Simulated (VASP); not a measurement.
Input of a VASP 6.6.1 run:

File INCAR:

```
PREC = Accurate
ENCUT = 520
EDIFF = 1E-6
ISMEAR = -1
SIGMA = 0.05
LREAL = Auto
LASPH = T
NELM = 150
ALGO = Normal
ISIF = 2
LWAVE = F
LCHARG = F
ISPIN = 2
MAGMOM = 0 0.286 0.286 0 0.286 0 0 0.286 0.286 0 0.286 0 0 0 0.286
LORBIT = 11
GGA = PS
NBANDS = 83
NELECT = 134.0
```

File KPOINTS:

```
Automatic mesh
0
Gamma
  2 2 2
  0.5 0.5 0.5
```

File POSCAR:

```
Ga7SeN7
1.0
    6.3654920000      0.0000000000      0.0000000000
    0.0000000000      5.5126780000      0.0000000000
    0.0000000000      0.0000000000      5.1856180000
Ga N Se
7 7 1
Direct
    0.0016650000      0.6594600000      0.5066090000
    0.7522300000      0.1693340000      0.4988320000
    0.5024190000      0.6723310000      0.5042050000
    0.9977910000      0.3325070000      0.9961680000
    0.4952470000      0.3318660000      0.9977160000
    0.2503550000      0.8349920000      0.0072710000
    0.7494500000      0.8296290000      0.9950620000
    0.0006350000      0.3398580000      0.3745990000
    0.2513220000      0.8296520000      0.3780000000
    0.7518420000      0.8307500000      0.3756060000
    0.2511640000      0.1721370000      0.8800450000
    0.0030690000      0.6651800000      0.8783410000
    0.7556560000      0.1720350000      0.8758380000
    0.5001530000      0.6606200000      0.8796010000
    0.5016190000      0.3346930000      0.3737700000
```

Potentials or basis: VASP PAW PBE potentials, release 64 (Ga_d, N, Se).

Command:

```bash
$ cat potpaw_PBE.64/Ga_d/POTCAR potpaw_PBE.64/N/POTCAR potpaw_PBE.64/Se/POTCAR > POTCAR
$ mpirun -np 1 vasp_std > vasp.out
```

(1) What does it give for the net moment?

(2) Predict the largest force.

Results:

(1) 0.00 μB per cell.

(2) 10.568 eV/Å.

Caveat: the k points lie up to 0.61 Å⁻¹ apart; the cell carries a net charge on a neutralising background, which shifts energy and pressure; the PAW data sets were made with another functional, which shifts forces and pressure a little.

Time and hardware: the PBEsol single point behind this (15 atoms in its input) took 2.8 min (wall time) on one MPI rank of Intel Xeon 8481C. The host was shared, so the time is rough.
